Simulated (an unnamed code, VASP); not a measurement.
One calculation of W3N, two programs

```
CELL_PARAMETERS angstrom
2.82701 0.00000 0.00000
-1.41350 2.44826 0.00000
0.00000 0.00000 21.64940
ATOMIC_POSITIONS crystal
W 0.66667 0.33333 0.18476
W 0.33333 0.66667 0.29215
W 0.00000 0.00000 0.39952
N 0.00000 0.00000 0.51454
```

Alike in both runs: task single point; functional PBEsol; k mesh 12 × 12 × 1; occupations gaussian, width 0.1 eV; collinear spin.

|  | VASP | unnamed code |
| --- | --- | --- |
| version | VASP 6.6.1 | unnamed code |
| potentials or method | VASP PAW PBE potentials, release 64 (W_sv, N) | scalar-relativistic, plane waves, PAW |
| plane-wave cutoff (eV) | 520 | 420 |
| valence electrons in the cell | 47 | 47 |

The unnamed code gave:

```
gap on the k mesh at the Fermi level (eV)                     : none
rms of the force components (eV/Å)                            : 1.079
net moment per atom (μB)                                      : 0.53
size of the moment on the site where the two differ most (μB) : 1.88
```

Task: Which values does VASP return?

Result: gap on the k mesh at the Fermi level (eV): none; rms of the force components (eV/Å): 1.079; net moment per atom (μB): 0.53; size of the moment on the site where the two differ most (μB): 1.46.

VASP's potentials were made for PBE, not for PBEsol. Site moments also hang on the region over which each program counts them. Atom by atom the forces differ by 0.011 eV/Å (rms over components). A gap of «none» marks a metal or a gap that the smearing closes.

Neither program's run includes spin-orbit coupling.

How long it took:

- unnamed code: 30 s of wall time on 1 thread of an Intel Xeon Platinum 8375C (Ice Lake), started by `dft run input.yaml --threads 1 --pin off --max-ram 3072MiB --backend cpu --events-out ev --progress --plain --runs-dir out`.

Each time is that of a single run on a host shared with other jobs, which can slow it. A time includes anything else that the run computed. The unnamed code was a development build. These times show the scale of the cost.
